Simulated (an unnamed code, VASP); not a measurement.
Na3I2 in VASP and in the unnamed code

```
CELL_PARAMETERS angstrom
4.01724 2.31935 7.76943
-4.01724 2.31935 7.76943
0.00000 -4.63871 7.76943
ATOMIC_POSITIONS crystal
Na 0.56438 0.93562 0.25000
Na 0.25000 0.56438 0.93562
Na 0.93562 0.25000 0.56438
Na 0.43562 0.06438 0.75000
Na 0.75000 0.43562 0.06438
Na 0.06438 0.75000 0.43562
I 0.34416 0.34416 0.34416
I 0.15584 0.15584 0.15584
I 0.65584 0.65584 0.65584
I 0.84416 0.84416 0.84416
```

Alike in both runs: functional PBE; k mesh 6 × 6 × 6; occupations gaussian, width 0.01 eV; no spin polarisation.

The unnamed code relaxed the structure, and its values are those at the end. VASP's run is a single point on that final structure, the one shown.

|  | VASP | unnamed code |
| --- | --- | --- |
| version | VASP 6.6.1 | unnamed code |
| potentials or method | VASP PAW PBE potentials, release 64 (Na_pv, I) | scalar-relativistic, plane waves, PAW |
| plane-wave cutoff (eV) | 500 | 420 |
| valence electrons in the cell | 70 | 122 |

```csv
,VASP,unnamed code,unnamed code less VASP
gap on the k mesh at the Fermi level (eV),none,none,-
pressure (GPa),0.0,0.0,0.00
```

A gap of «none» marks a metal or a gap that the smearing closes. VASP's potentials hold 70 valence electrons a cell and the unnamed code's 122, so a difference there can come from the potentials and not from the codes.

Spin-orbit coupling is off throughout.

Run times:

|  | VASP | unnamed code |
| --- | --- | --- |
| wall time | not given | 11 min |
| run on | 1 core | 1 thread |
| processor | Intel Xeon 6975P-C (Granite Rapids) | Intel Xeon Platinum 8259CL (Skylake/Cascade Lake) |
| launch command | `mpirun -np 1 vasp_std > vasp.out` | `dft run input.yaml --threads 1 --pin off --max-ram 2560MiB --backend cpu --events-out ev --progress --plain --runs-dir out` |

Each run was timed once on a shared host, so it is rough. The unnamed code's time covers its whole relaxation, of 6 steps. The unnamed code was a development build. These times show the scale of the cost.
